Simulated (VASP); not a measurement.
# Al3Cu (Cmmm) in VASP: relaxation of cell and atoms with PBE

Aim: the relaxation of cell and atoms of Al3Cu with PBE.

Everything below comes from runs of VASP 6.6.1. Logs are shortened: lines on timing, memory, paths and dates and some standing lists are left out, and cuts for length are marked.

## (1) The cell of the first run

Symmetry: Cmmm, No. 65, orthorhombic system. The conventional cell has a = 5.525 Å, b = 7.814 Å, c = 2.763 Å, α = 90.00°, β = 90.00°, γ = 90.00°. Within 3.6 Å of Al (site symmetry 2/m) lie 8 Al at 2.76 Å and 4 Cu at 2.76 Å. Within 3.6 Å of Al (site symmetry mmm) lie 10 Al at 2.76 Å and 2 Cu at 2.76 Å. Within 3.6 Å of Cu (site symmetry mmm) lie 10 Al at 2.76 Å and 2 Cu at 2.76 Å.

## (2) Relaxation of cell and atoms, PBE

INCAR

```
PREC = Accurate
ENCUT = 600
EDIFF = 1E-7
ISMEAR = 0
SIGMA = 0.1
LREAL = F
LASPH = T
NELM = 120
ALGO = Normal
ISIF = 3
LWAVE = F
LCHARG = F
GGA = PE
IBRION = 2
NSW = 100
EDIFFG = -0.05
GGA_COMPAT = F
NELMIN = 4
```

KPOINTS

```
Automatic mesh
0
Gamma
  10 10 16
```

POSCAR

```
Al3Cu
1.0
    2.7626357900     -3.9069570100      0.0000000000
    2.7626357900      3.9069570100      0.0000000000
    0.0000000000      0.0000000000      2.7626357900
Al Cu
3 1
Direct
    0.0000000000      0.5000000000      0.5000000000
    0.5000000000      0.0000000000      0.5000000000
    0.5000000000      0.5000000000      0.0000000000
    0.0000000000      0.0000000000      0.0000000000
```

Potentials or basis: VASP PAW PBE potentials, release 64 (Al, Cu).

Launch:

```bash
cat potpaw_PBE.64/Al/POTCAR potpaw_PBE.64/Cu/POTCAR > POTCAR
mpirun -np 1 vasp_std > vasp.out
```

OUTCAR:

```text
PREC = Accurate
   ENCUT = 600
   EDIFF = 1E-7
   ISMEAR = 0
   LREAL = F
   LASPH = T
   NELM = 120
   ISIF = 3
   GGA = PE
   IBRION = 2
   NSW = 100
   EDIFFG = -0.05
   NELMIN = 4

 ion  position               nearest neighbor table
   1  0.000  0.500  0.500-   2 2.76   2 2.76   4 2.76   3 2.76   4 2.76   4 2.76   4 2.76   3 2.76
                             3 2.76   3 2.76
   2  0.500  0.000  0.500-   1 2.76   1 2.76   4 2.76   3 2.76   4 2.76   3 2.76   3 2.76   4 2.76
                             4 2.76   3 2.76
   3  0.500  0.500  0.000-   4 2.76   4 2.76   1 2.76   1 2.76   2 2.76   2 2.76   2 2.76   1 2.76
                             1 2.76   2 2.76
   4  0.000  0.000  0.000-   3 2.76   3 2.76   1 2.76   1 2.76   2 2.76   1 2.76   1 2.76   2 2.76
                             2 2.76   2 2.76

  LATTYP: Found a base centered orthorhombic cell.
 ALAT       =     5.5252715800
 B/A-ratio  =     1.4142135652
 C/A-ratio  =     0.5000000000

  Lattice vectors:

 A1 = (   2.7626357900,  -3.9069570100,   0.0000000000)
 A2 = (   2.7626357900,   3.9069570100,   0.0000000000)
 A3 = (   0.0000000000,   0.0000000000,   2.7626357900)

Analysis of symmetry for initial positions (statically):
=====================================================================
 Subroutine PRICEL returns:
 Original cell was already a primitive cell.

 Routine SETGRP: Setting up the symmetry group for a
 base centered orthorhombic supercell.

 Subroutine GETGRP returns: Found  8 space group operations
 (whereof  8 operations were pure point group operations)
 out of a pool of  8 trial point group operations.

The static configuration has the point symmetry D_2h.

Analysis of symmetry for dynamics (positions and initial velocities):
=====================================================================
 Subroutine PRICEL returns:
 Original cell was already a primitive cell.

 Routine SETGRP: Setting up the symmetry group for a
 base centered orthorhombic supercell.

 Subroutine GETGRP returns: Found  8 space group operations
 (whereof  8 operations were pure point group operations)
 out of a pool of  8 trial point group operations.

The dynamic configuration has the point symmetry D_2h.

 Subroutine INISYM returns: Found  8 space group operations
 (whereof  8 operations are pure point group operations),
 and found     1 'primitive' translations

----------------------------------------------------------------------------------------

                                     Primitive cell

  volume of cell :      59.6370

  direct lattice vectors                    reciprocal lattice vectors
     2.762635790 -3.906957010  0.000000000     0.180986579 -0.127976837  0.000000000
     2.762635790  3.906957010  0.000000000     0.180986579  0.127976837  0.000000000
     0.000000000  0.000000000  2.762635790     0.000000000  0.000000000  0.361973158

  length of vectors
     4.785025558  4.785025558  2.762635790     0.221662384  0.221662384  0.361973158

  position of ions in fractional coordinates (direct lattice)
     0.000000000  0.500000000  0.500000000
     0.500000000  0.000000000  0.500000000
     0.500000000  0.500000000  0.000000000
     0.000000000  0.000000000  0.000000000

  ion indices of the primitive-cell ions
   primitive index   ion index
                 1           1
                 2           2
                 3           3
                 4           4

----------------------------------------------------------------------------------------

 KPOINTS: Automatic mesh

Automatic generation of k-mesh.
 Grid dimensions read from file:
 generate k-points for:   10   10   16

 Generating k-lattice:

  Cartesian coordinates                     Fractional coordinates (reciprocal lattice)
     0.018098658 -0.012797684  0.000000000     0.100000000  0.000000000  0.000000000
     0.018098658  0.012797684  0.000000000     0.000000000  0.100000000  0.000000000
     0.000000000  0.000000000  0.022623322     0.000000000  0.000000000  0.062500000

  Length of vectors
     0.022166238  0.022166238  0.022623322

  Shift w.r.t. Gamma in fractional coordinates (k-lattice)
     0.000000000  0.000000000  0.000000000

 Subroutine IBZKPT returns following result:
 ===========================================

 Found    279 irreducible k-points:

 Following reciprocal coordinates:
            Coordinates               Weight
  0.000000  0.000000  0.000000      1.000000
  0.100000  0.000000  0.000000      4.000000
  0.200000  0.000000  0.000000      4.000000
  0.300000  0.000000  0.000000      4.000000
  0.400000 -0.000000  0.000000      4.000000
  0.500000  0.000000  0.000000      2.000000
[... 16 lines left out ...]
  0.300000  0.300000  0.000000      2.000000
  0.400000  0.300000  0.000000      4.000000
 [... further k-points ...]
   k-points           NKPTS =    279   k-points in BZ     NKDIM =    279   number of bands    NBANDS=     14
   number of dos      NEDOS =    301   number of ions     NIONS =      4
   total plane-waves  NPLWV =  38400
   dimension x,y,z NGX =    40 NGY =   40 NGZ =   24
   dimension x,y,z NGXF=    80 NGYF=   80 NGZF=   48
   ions per type =               3   1
   NGX,Y,Z   is equivalent  to a cutoff of  13.90, 13.90, 14.44 a.u.
   NGXF,Y,Z  is equivalent  to a cutoff of  27.79, 27.79, 28.88 a.u.
 SYSTEM =  unknown system
   PREC   = accura    normal or accurate (medium, high low for compatibility)
   ISTART =      0    job   : 0-new  1-cont  2-samecut
   ICHARG =      2    charge: 1-file 2-atom 10-const
   ISPIN  =      1    spin polarized calculation?
   LNONCOLLINEAR =      F non collinear calculations
   LSORBIT =      F    spin-orbit coupling
   LASPH  =      T    aspherical Exc in radial PAW
   ENCUT  =  600.0 eV  44.10 Ry    6.64 a.u.   9.56  9.56  5.52*2*pi/ulx,y,z
   NELM   =    120;   NELMIN=  4; NELMDL= -5     # of ELM steps
   EDIFF  = 0.1E-06   stopping-criterion for ELM
   LREAL  =      F    real-space projection
   EDIFFG = -.5E-01   stopping-criterion for IOM
   NSW    =    100    number of steps for IOM
   IBRION =      2    ionic relax: 0-MD 1-quasi-New 2-CG
   NFREE  =      1    steps in history (QN), initial steepest desc. (CG)
   ISIF   =      3    stress and relaxation
   ISYM   =      2    0-nonsym 1-usesym 2-fastsym
   POTIM  = 0.5000    time-step for ionic-motion
   TEBEG  =    0.0;   TEEND  =   0.0 temperature during run
   PSTRESS=    0.0 pullay stress
   NELECT =      20.0000    total number of electrons
   NUPDOWN=      -1.0000    fix difference up-down
   EMIN   =  10.00;   EMAX   =-10.00  energy-range for DOS
   EFERMI =   0.00;   METHOD = LEGACY
   ISMEAR =     0;   SIGMA  =   0.10  broadening in eV -4-tet -1-fermi 0-gaus
   EFERMI_NEDOS =   21; number of points for ismear=-14 and -15
   IALGO  =     38    algorithm
   IMIX   =      4    mixing-type and parameters
     AMIX     =   0.40;   BMIX     =  1.00
     AMIX_MAG =   1.60;   BMIX_MAG =  1.00
  volume/ion in A,a.u.               =      14.91       100.61
  Fermi-wavevector in a.u.,A,eV,Ry     =   1.137399  2.149373 17.601539  1.293677
  Thomas-Fermi vector in A             =   2.274104
   LORBIT       =      0    0 simple, 1 ext, 2 COOP (PROOUT), +10 PAW based schemes
   GGA     = PE    functional components
   LHFCALC =     F    Hartree Fock is set to
   AEXX    =    0.0000 exact exchange contribution
   IVDW    =     0    specifies the selected vdW correction
   LEPSILON=     F    determine dielectric tensor
   LRPA    =     F    only Hartree local field effects (RPA)
 conjugate gradient relaxation of ions
 non-spin polarized calculation
 Gauss-broadening in eV      SIGMA  =   0.10
  energy-cutoff  :      600.00
  volume of cell :       59.64
 maximum number of plane-waves:      2013
 NGX is ok and might be reduce to    40
   NGX = 19   NGY = 19   NGZ = 11

--------------------------------------- Ionic step        1  -------------------------------------------

 number of electron      20.0000000 magnetization

 Free energy of the ion-electron system (eV)
  ---------------------------------------------------
  ext. energy  EPLUGINS =         0.00000000
  ---------------------------------------------------
  free energy    TOTEN  =       -15.14965715 eV

  energy without entropy =      -15.14335041  energy(sigma->0) =      -15.14650378

------------------------ aborting loop because EDIFF is reached ----------------------------------------

  FORCE on cell =-STRESS in cart. coord.  units (eV):
  Direction    XX          YY          ZZ          XY          YZ          ZX
  --------------------------------------------------------------------------------------
  -------------------------------------------------------------------------------------
  Total        0.3315901      0.3102195      1.0375156     -0.0000000      0.0000000      0.0000000
  in kB        8.9083282      8.3341963     27.8733610     -0.0000000      0.0000000      0.0000000
  external PRESSURE =      15.0386285 kB  Pullay stress =       0.0000000 kB
[... 137 lines left out ...]
  energy  without entropy=      -15.1527877442  energy(sigma->0) =      -15.15577123

--------------------------------------- Ionic step        5  -------------------------------------------

 number of electron      20.0000000 magnetization

 Free energy of the ion-electron system (eV)
  ---------------------------------------------------
  ext. energy  EPLUGINS =         0.00000000
  ---------------------------------------------------
  free energy    TOTEN  =       -15.15990995 eV

  energy without entropy =      -15.15378469  energy(sigma->0) =      -15.15684732

 E-fermi :   8.1546     XC(G=0): -10.7347

 val. band max:        8.1445363871   @ k =   0.2000   0.1000   0.1250
 cond. band min:       8.1556402419   @ k =  -0.2000   0.1000   0.4375
 fundamental gap:      0.0111038548
 Fermi energy:         8.1545912524

 k-point     1 :       0.0000    0.0000    0.0000
  band No.  band energies     occupation
      1      -2.9335      2.00000
      2       3.0286      2.00000
      3       3.6775      2.00000
      4       3.7625      2.00000
      5       4.2097      2.00000
      6       4.3475      2.00000
      7       5.0664      2.00000
      8       5.0999      2.00000
      9       5.9043      2.00000
     10       6.1711      2.00000
     11       6.3680      2.00000
     12       8.5385      0.00000
     13      14.3244      0.00000
     14      14.8896      0.00000
[... 375 lines left out ...]
 k-point    24 :       0.4000    0.3000    0.0000
  band No.  band energies     occupation
      1      -0.8770      2.00000
      2      -0.3824      2.00000
      3       0.7248      2.00000
      4       3.9852      2.00000
      5       4.4709      2.00000
      6       4.4772      2.00000
      7       5.0576      2.00000
      8       5.0952      2.00000
      9       6.0604      2.00000
     10       8.1756      0.76596
     11      10.6203      0.00000
     12      12.5238      0.00000
     13      13.7260      0.00000
     14      14.3662      0.00000

 [... further k-points ...]
[... 5 lines left out ...]
  --------------------------------------------------------------------------------------
  -------------------------------------------------------------------------------------
  Total       -0.0486162      0.0103712      0.0489148      0.0000000      0.0000000      0.0000000
  in kB       -1.2861471      0.2743715      1.2940470      0.0000000      0.0000000      0.0000000
  external PRESSURE =       0.0940905 kB  Pullay stress =       0.0000000 kB
[... 19 lines left out ...]
  FREE ENERGIE OF THE ION-ELECTRON SYSTEM (eV)
  ---------------------------------------------------
  free  energy   TOTEN  =       -15.1599099498 eV

  energy  without entropy=      -15.1537846918  energy(sigma->0) =      -15.15684732

 reached required accuracy - stopping structural energy minimisation
```

Run time: 8.6 min. Hardware: 1 thread of Oxide Virtual Turin-like, shared host; peak memory 0.39 GiB.

What came out:

```yaml
Free_energy: -15.1599 eV
Relaxed_volume: 15.14 Å³/atom
Relaxed_cell: a = 4.774 Å, b = 4.774 Å, c = 2.821 Å, α = 90.00°, β = 90.00°, γ = 109.58°
Space_group_after_relaxing_to_0.1_Å: Cmmm (No. 65)
Energy_gained_by_relaxing: 2.6 meV/atom
Ionic_steps: 5
Pressure_after_relaxing: 0.0 GPa
Band_gap_on_the_k_mesh: zero (bands 10 and 11 overlap by 4.90 eV)
```

Step by step:
```
step  energy change (eV)  largest force (eV/Å)  pressure (GPa)  volume (Å³)
   1              0.0000                0.0000            1.50        59.64
   2             -0.0071                0.0000           -0.46        60.85
   3             -0.0071                0.0000           -0.34        60.78
   4             -0.0091                0.0000           -0.19        60.68
   5             -0.0103                0.0000            0.01        60.56
```

Final structure:
```
CELL_PARAMETERS angstrom
2.75230 -3.90023 0.00000
2.75230 3.90023 0.00000
0.00000 0.00000 2.82088
ATOMIC_POSITIONS crystal
Al 0.00000 0.50000 0.50000
Al 0.50000 0.00000 0.50000
Al 0.50000 0.50000 0.00000
Cu 0.00000 0.00000 0.00000
```

Levels at points of the mesh, in eV from the Fermi level:
```csv
k point,band 6,band 7,band 8,band 9,band 10,band 11,band 12,band 13,band 14
"(0.00, 0.00, 0.00)",-3.81,-3.09,-3.05,-2.25,-1.98,-1.79,0.38,6.17,6.74
"(0.50, 0.00, 0.00)",-3.67,-3.09,-3.06,-2.67,0.29,1.23,4.33,4.99,5.46
"(0.50, 0.50, 0.00)",-3.72,-3.10,-3.07,-3.06,2.50,3.02,3.95,4.57,7.80
"(0.00, 0.00, 0.50)",-3.50,-2.46,-0.39,0.27,0.39,0.40,0.51,1.81,2.07
"(0.50, 0.00, 0.50)",-3.60,-3.42,-2.98,-2.11,-0.14,0.26,0.66,1.18,4.62
"(0.50, 0.50, 0.50)",-3.46,-3.40,-2.35,-2.30,-2.01,-1.98,0.16,0.24,6.42
```
